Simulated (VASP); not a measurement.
A run of VASP 6.6.1:

The input INCAR:

```
SYSTEM = Ge
PREC = Accurate
ENCUT = 410
EDIFF = 1E-6
ISMEAR = -1
SIGMA = 0.05
LREAL = .FALSE.
LASPH = .TRUE.
NELM = 120
ALGO = Normal
ISIF = 2
LWAVE = .FALSE.
LCHARG = .FALSE.
GGA = PS
NBANDS = 51
GGA_COMPAT = .FALSE.
```

Contents of KPOINTS:

```
regular mesh
0
G
  6 6 3
  0 0 0
```

Contents of POSCAR:

```
Ge
1.0
    2.8377960000     -2.8377960000      0.0000000000
    0.0000000000      2.8377960000     -2.8377960000
    5.6678017089      5.6678017089      5.6678017089
Ge
6
Direct
    0.0000000000      0.0000000000      0.9998401000
    0.0000000000      0.0000000000      0.2501599000
    0.3333333000      0.6666667000      0.3331734000
    0.3333333000      0.6666667000      0.5834933000
    0.6666667000      0.3333333000      0.6665067000
    0.6666667000      0.3333333000      0.9168266000
```

Potentials or basis: VASP PAW PBE potentials, release 64 (Ge_d).

Launch:

```sh
$ cat potpaw_PBE.64/Ge_d/POTCAR > POTCAR
$ mpirun -np 1 vasp_std > vasp.out
```

Hardware: 1 thread of Intel(R) Xeon(R) Platinum 8488C (Sapphire Rapids) (shared host).

**Question.** Estimate the wall time of this run.

**Answer.** Wall time 73 s on 1 thread of Intel(R) Xeon(R) Platinum 8488C (Sapphire Rapids) (shared host), peak memory 0.23 GiB. Counts: scf iterations 13, k points 17.
